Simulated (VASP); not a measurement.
Set up this calculation in VASP 6.6.1, as the native input.

```
Task                   : single point
Functional             : r2SCAN
Potentials or basis    : VASP PAW PBE potentials, release 64 (Te, Pb_d)
Cutoff                 : 550 eV
k mesh                 : 6 × 6 × 6
Occupations            : gaussian, width 0.05 eV
Spin                   : no spin polarisation
Dipole correction      : no
Further INCAR settings : ALGO = Normal; EDIFF = 1e-06; NBANDS = 17
```

The system is TePb.

```
Te Pb
1.0
     0.00000    3.28013    3.28013
     3.28013    0.00000    3.28013
     3.28013    3.28013    0.00000
Te Pb
1 1
Direct
  0.50000 0.50000 0.50000
  0.00000 0.00000 0.00000
```

The input as run:

POSCAR

```
TePb
1.0
    0.0000000000      3.2801344562      3.2801344562
    3.2801344562      0.0000000000      3.2801344562
    3.2801344562      3.2801344562      0.0000000000
Te Pb
1 1
Direct
    0.5000000000      0.5000000000      0.5000000000
    0.0000000000      0.0000000000      0.0000000000
```

INCAR.step1

```
PREC = Accurate
ENCUT = 550
ISMEAR = 0
SIGMA = 0.05
LREAL = F
LASPH = T
NELM = 120
NBANDS = 17
GGA = PE
ALGO = Normal
EDIFF = 1E-5
LWAVE = T
LCHARG = F
GGA_COMPAT = F
```

INCAR.step2

```
PREC = Accurate
ENCUT = 550
EDIFF = 1E-6
ISMEAR = 0
SIGMA = 0.05
LREAL = F
LASPH = T
NELM = 120
ALGO = Normal
ISIF = 2
LWAVE = F
LCHARG = F
METAGGA = R2SCAN
LMIXTAU = T
NBANDS = 17
ISTART = 1
GGA_COMPAT = F
```

KPOINTS

```
regular mesh
0
Gamma
  6 6 6
```

Potentials or basis: VASP PAW PBE potentials, release 64 (Te, Pb_d).

Command:

```console
$ cat potpaw_PBE.64/Te/POTCAR potpaw_PBE.64/Pb_d/POTCAR > POTCAR
$ cp INCAR.step1 INCAR
$ mpirun -np 1 vasp_std > vasp.out
$ cp INCAR.step2 INCAR
$ mpirun -np 1 vasp_std > vasp.out
```

Results of the run:

* Pressure: -0.5 GPa
* Band gap on the k mesh: 1.12 eV

Caveat: the PAW data sets were made with another functional, which shifts forces and pressure a little; spin-orbit coupling is left out, which moves the levels of the heavy elements.

Run time: 100 s on 1 thread of Intel(R) Xeon(R) Processor (Emerald Rapids) (shared host), peak memory 0.22 GiB.
